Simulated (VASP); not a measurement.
Sn2Te3Pt, 6 atoms in the cell. The structure is tetragonal, space group P4/mmm (No. 123). The conventional cell has a = 5.821 Å, b = 5.821 Å, c = 5.700 Å, α = 90.00°, β = 90.00°, γ = 90.00°. Within 3.8 Å of Sn (site symmetry mmm) lie 2 Te at 2.91 Å and 2 Pt at 2.91 Å. Within 3.8 Å of Te (site symmetry 4/mmm) lie 2 Te at 2.85 Å and 4 Sn at 2.91 Å. Te (site symmetry 4/mmm) has 2 Pt at 2.85 Å within 3.8 Å. Te (site symmetry 4/mmm) has 2 Te at 2.85 Å within 3.8 Å. Pt (site symmetry 4/mmm) has 2 Te at 2.85 Å and 4 Sn at 2.91 Å within 3.8 Å. The cell was generated, and may not be a known phase.

- Program: VASP 6.6.1
- Task: relaxation of cell and atoms
- Functional: PBE
- Potentials or basis: VASP PAW PBE potentials, release 64 (Sn_d, Te, Pt)
- Cutoff: 600 eV
- k mesh: 6 × 6 × 8
- Occupations: gaussian, width 0.1 eV
- Spin: no spin polarisation
- Dipole correction: no
- Further INCAR settings: ALGO = Normal; EDIFF = 1e-06; IBRION = 2; EDIFFG = -0.01; NSW = 100; ISIF = 3

Potentials or basis: VASP PAW PBE potentials, release 64 (Sn_d, Te, Pt).

Command:

```sh
$ cat potpaw_PBE.64/Sn_d/POTCAR potpaw_PBE.64/Te/POTCAR potpaw_PBE.64/Pt/POTCAR > POTCAR
$ mpirun -np 1 vasp_std > vasp.out
```

Hardware: 1 thread of Intel(R) Xeon(R) 6975P-C (Granite Rapids) (shared host).

**Question.** How long does it take, and how much memory?

**Answer.** Wall time 23 min on 1 thread of Intel(R) Xeon(R) 6975P-C (Granite Rapids) (shared host), peak memory 0.61 GiB. Counts: scf iterations 40, k points 50, ion steps 5.
